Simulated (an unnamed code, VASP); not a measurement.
# Sn3Se: VASP beside the unnamed code

```
Sn Se
1.0
     0.00000    3.69067    3.69067
     3.72795   -0.03728    3.72795
     3.72795    3.72795   -0.03728
Sn Se
3 1
Direct
  0.25000 0.25000 0.25000
  0.75000 0.75000 0.75000
  0.50000 0.50000 0.50000
  0.00000 0.00000 0.00000
```

Change from the starting cell: strain -0.0200 x Voigt [0, 0, 0, 1, 0, 0], atoms carried along.

Alike in both runs: task single point; functional PBE; k mesh 12 × 12 × 12; occupations gaussian, width 0.15 eV; no spin polarisation.

|  | VASP | unnamed code |
| --- | --- | --- |
| version | VASP 6.6.1 | unnamed code |
| potentials or method | VASP PAW PBE potentials, release 64 (Sn_d, Se) | scalar-relativistic, plane waves, PAW |
| plane-wave cutoff (eV) | 520 | 420 |
| valence electrons in the cell | 48 | 58 |

```csv
,VASP,unnamed code,unnamed code less VASP
gap on the k mesh at the Fermi level (eV),none,none,-
pressure (GPa),0.1,0.2,+0.03
"traceless stress, the component that is largest in VASP (GPa)",0.21,0.21,-0.002
rms of the force components (eV/Å),0.019,0.019,0.0000
```

Atom by atom the forces differ by 0.000 eV/Å (rms over components). A gap of «none» marks a metal or a gap that the smearing closes. With one functional, cell and mesh, what is left measures potentials, basis and numerics. VASP's potentials hold 48 valence electrons a cell and the unnamed code's 58, so a difference there can come from the potentials and not from the codes.

How long it took:

|  | VASP | unnamed code |
| --- | --- | --- |
| wall time | not given | 59 s |
| run on | 1 core | 1 thread |
| processor | Intel Xeon 6975P-C (Granite Rapids) | Intel Xeon at 2.7 GHz |
| launch command | `mpirun -np 1 vasp_std > vasp.out` | `dft run input.yaml --threads 1 --pin off --max-ram 2560MiB --backend cpu --events-out ev --progress --plain --runs-dir out` |

Each run was timed once on a host shared with other jobs, which can slow it. A run may also have computed things that aren't shown. The unnamed code was a development build. These times show the scale of the cost.
